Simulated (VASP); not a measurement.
## ZrF: single point with PBE

Crystal: ZrF.

```xyz
2
Lattice="0.0000 2.3288 2.3288 2.3288 0.0000 2.3288 2.3288 2.3288 0.0000" Properties=species:S:1:pos:R:3 pbc="T T T"
Zr    2.3288    2.3288    2.3288
F     0.0000    0.0000    0.0000
```

The cell was generated, and may not be a known phase.

```json
{
 "Program": "VASP 6.6.1",
 "Task": "single point",
 "Functional": "PBE",
 "Potentials or basis": "VASP PAW PBE potentials, release 64 (Zr_sv, F)",
 "Cutoff": "520 eV",
 "k mesh": "6 × 6 × 6",
 "Occupations": "gaussian, width 0.1 eV",
 "Spin": "no spin polarisation"
}
```

```
Pressure               : 24.0 GPa
Band gap on the k mesh : zero (an odd number of electrons rules out a gap without spin polarisation)
```

Levels at points of the mesh, in eV from the Fermi level:
| k point | band 5 | band 6 | band 7 | band 8 | band 9 | band 10 | band 11 | band 12 | band 13 | band 14 |
| --- | --- | --- | --- | --- | --- | --- | --- | --- | --- | --- |
| (0.00, 0.00, 0.00) | -27.88 | -9.25 | -9.25 | -9.25 | -2.89 | -0.99 | -0.99 | -0.99 | 0.99 | 0.99 |
| (0.50, 0.00, 0.00) | -26.35 | -11.13 | -10.31 | -10.31 | -0.98 | 1.40 | 1.40 | 2.54 | 4.22 | 4.22 |
| (0.50, 0.50, 0.00) | -28.19 | -9.73 | -9.37 | -9.37 | -3.95 | 0.40 | 2.68 | 3.62 | 3.62 | 4.34 |

Run time: 3.6 s on 1 thread of Intel Xeon 8481C (shared host), peak memory 0.14 GiB.

Caveat: the k points lie up to 0.39 Å⁻¹ apart, too coarse for converged energies and pressures of a metal; an odd number of electrons without spin polarisation forces a metal; a magnetic or distorted state may lie lower.
